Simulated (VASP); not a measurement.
Here is a VASP 6.6.1 calculation.

INCAR

```
SYSTEM = MgCd2S3
ALGO     = Normal         ! electronic algorithm
EDIFF    = 1E-6           ! SCF threshold, eV
ENCUT    = 600            ! plane-wave cutoff, eV
GGA      = PE             ! functional
GGA_COMPAT= .FALSE.      
ISIF     = 2              ! what is computed and relaxed
ISMEAR   = 0              ! smearing method
LASPH    = .TRUE.         ! aspherical terms in the spheres
LCHARG   = .FALSE.        ! write CHGCAR
LREAL    = .FALSE.        ! projectors in reciprocal space
LWAVE    = .FALSE.        ! write WAVECAR
NBANDS   = 31             ! bands
NELM     = 120            ! most SCF steps
PREC     = Accurate       ! precision mode
SIGMA    = 0.15           ! smearing width, eV
```

KPOINTS

```
k-points
0
G
  3 3 2
  0 0 0
```

File POSCAR:

```
MgCd2S3
1.0
    4.1596713119      0.0000000000      0.0000000000
   -2.0798356559      3.6023810275      0.0000000000
    0.0000000000      0.0000000000     10.0774477331
Mg Cd S
1 2 3
Direct
    0.0000000000      0.0000000000     -0.0036248748
    0.3333333333      0.6666666667      0.3290324076
    0.6666666667      0.3333333333      0.6728390269
    0.0000000000      0.0000000000      0.2404359388
    0.6666666667      0.3333333333      0.9277393657
    0.3333333333      0.6666666667      0.5835781358
```

Potentials or basis: VASP PAW PBE potentials, release 64 (Mg, Cd, S).

Run with:

```sh
$ cat potpaw_PBE.64/Mg/POTCAR potpaw_PBE.64/Cd/POTCAR potpaw_PBE.64/S/POTCAR > POTCAR
$ mpirun -np 1 vasp_std > vasp.out
```

Problem. Predict the pressure.

Solution. 0.1 GPa.

Problem. Estimate the band gap on the k mesh.

Solution. 1.49 eV.

Problem. Estimate the largest force.

Solution. 0.069 eV/Å.

Forces on the atoms (eV/Å):
```
Mg   0.000  0.000  0.069
Cd   0.000  0.000  0.020
Cd   0.000  0.000 -0.016
S    0.000  0.000 -0.018
S    0.000  0.000 -0.044
S    0.000  0.000 -0.012
```

Caveat: the k points lie up to 0.58 Å⁻¹ apart.

Run time: the PBE single point behind this (6 atoms in its input) took 42 s on one MPI rank of Intel Xeon (Emerald Rapids). The host was shared with other jobs, which can slow a run.
